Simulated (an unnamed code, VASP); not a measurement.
# One calculation of Ba, two programs

```xyz
2
Lattice="3.4555 -2.4354 0.0000 3.4555 2.4354 0.0000 0.0000 0.0000 6.9196" Properties=species:S:1:pos:R:3 pbc="T T T"
Ba    3.4555   -1.2212    1.7299
Ba    3.4555    1.2212    5.1897
```

Alike in both runs: functional PBEsol; k mesh 10 × 10 × 6; occupations gaussian, width 0.1 eV; no spin polarisation.

The unnamed code relaxed the structure, and its values are those at the end. VASP's run is a single point on that final structure, the one shown.

|  | VASP | unnamed code |
| --- | --- | --- |
| version | VASP 6.6.1 | unnamed code |
| potentials or method | VASP PAW PBE potentials, release 64 (Ba_sv) | scalar-relativistic, plane waves, PAW |
| plane-wave cutoff (eV) | 520 | 420 |
| valence electrons in the cell | 20 | 20 |

VASP gave:

```
gap on the k mesh at the Fermi level (eV) : none
pressure (GPa)                            : 0.1
```

Problem. Which values does the unnamed code return?

Solution. gap on the k mesh at the Fermi level (eV): none; pressure (GPa): 0.0.

VASP's potentials were made for PBE, not for PBEsol. A gap of «none» marks a metal or a gap that the smearing closes. The functional is the same, so the differences come from potentials, cutoffs and numerics.

Neither program's run includes spin-orbit coupling.
